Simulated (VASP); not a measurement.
Set up this calculation in VASP 6.6.1, as the native input.

```yaml
Task: single point
Functional: PBE
Potentials_or_basis: VASP PAW PBE potentials, release 64 (Cs_sv, Ta_pv)
Cutoff: 520 eV
k_mesh: 4 × 4 × 4
Occupations: gaussian, width 0.1 eV
Spin: no spin polarisation
Dipole_correction: no
Further_INCAR_settings: ALGO = Normal; EDIFF = 1e-06; NBANDS = 38
```

The structure of Cs2Ta lies in POSCAR:

```
Cs2Ta
1.0
    0.0000000000      4.7700139934      4.7700139934
    4.7700139934      0.0000000000      4.7700139934
    4.7700139934      4.7700139934      0.0000000000
Cs Ta
4 2
Direct
    0.6250000000      0.6250000000      0.6250000000
    0.1250000000      0.6250000000      0.6250000000
    0.6250000000      0.6250000000      0.1250000000
    0.6250000000      0.1250000000      0.6250000000
    0.0000000000      0.0000000000      0.0000000000
    0.2500000000      0.2500000000      0.2500000000
```

One way to write it, as run:

INCAR

```
ALGO = Normal ; EDIFF = 1E-6
ENCUT = 520 ; GGA = PE
ISIF = 2 ; ISMEAR = 0
LASPH = True ; LCHARG = False
LREAL = False ; LWAVE = False
NBANDS = 38 ; NELM = 80
PREC = Accurate ; SIGMA = 0.1
```

KPOINTS

```
k-points
0
Gamma
  4 4 4
```

Potentials or basis: VASP PAW PBE potentials, release 64 (Cs_sv, Ta_pv).

The run is started by

```console
$ cat potpaw_PBE.64/Cs_sv/POTCAR potpaw_PBE.64/Ta_pv/POTCAR > POTCAR
$ mpirun -np 1 vasp_std > vasp.out
```

Results of the run:

The pressure is 1.5 GPa. The band gap on the k mesh is zero (bands 29 and 30 overlap by 0.39 eV).

Caveat: spin-orbit coupling is left out, which moves the levels of the heavy elements.

Run time: 2.7 min on 1 thread of Intel Xeon 8259CL, on a shared host, peak memory 0.33 GiB.
